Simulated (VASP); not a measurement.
Runs of VASP 6.6.1 on BAs. It takes space group F-43m (No. 216, cubic). Conventional cell: a = 4.777 Å, b = 4.777 Å, c = 4.777 Å, α = 90.00°, β = 90.00°, γ = 90.00°. B (site symmetry -43m) has 4 As at 2.07 Å within 2.7 Å. As (site symmetry -43m) has 4 B at 2.07 Å within 2.7 Å. 

| level | spin | k mesh | cutoff (eV) | smearing | grid for exact exchange (PRECFOCK) | share of exact exchange | screening parameter | gap on the mesh (eV) | pressure (GPa) |
| --- | --- | --- | --- | --- | --- | --- | --- | --- | --- |
| PBE | off | 4 × 4 × 4 | 500 | gaussian 0.05 eV | - | - | - | (c) | 4.0 |
| HF | off | 4 × 4 × 4 | 420 | gaussian 0.05 eV | Normal | 1 | - | (a) | 2.5 |
| PBE-based screened hybrid with 25 % exact exchange | off | 4 × 4 × 4 | 420 | gaussian 0.05 eV | Normal | 0.25 | 0.3 1/Å | (b) | 0.4 |
| PBE-based screened hybrid with 50 % exact exchange | off | 4 × 4 × 4 | 420 | gaussian 0.05 eV | Normal | 0.5 | 0.20787 1/Å | 2.88 | -3.8 |
| PBE | non-collinear, zero start, SOC | 8 × 8 × 8 | 500 | tetrahedron | - | - | - | - | 3.5 |

Alike in all rows: task single point; potentials or basis VASP PAW PBE potentials, release 64 (B, As); cell as given.

Estimate the missing entries.

(a) 8.00; (b) 1.92; (c) 1.41.

Caveats: some runs use coarse meshes; the PAW data sets were made with another functional, which shifts forces and pressure a little (at least some runs); the cell stands under pressure (at least some runs).

A k mesh can miss the band edges, and rows without SOC leave out spin-orbit coupling on As.

Run times: 5 timed runs behind this (inputs of 2 atoms) took 5.3 s to 2.2 min of wall time each (median 61 s), on one MPI rank of Intel Xeon (Emerald Rapids) or Intel Xeon 8481C. Of these: PBE single point, 5.3 s; PBE single point with spin-orbit coupling, 61 s; HF single point, 92 s. Launch command of the longest: `mpirun -np 1 vasp_std > vasp.out`. This isn't a like-for-like benchmark. The hosts were shared, so the times are rough.
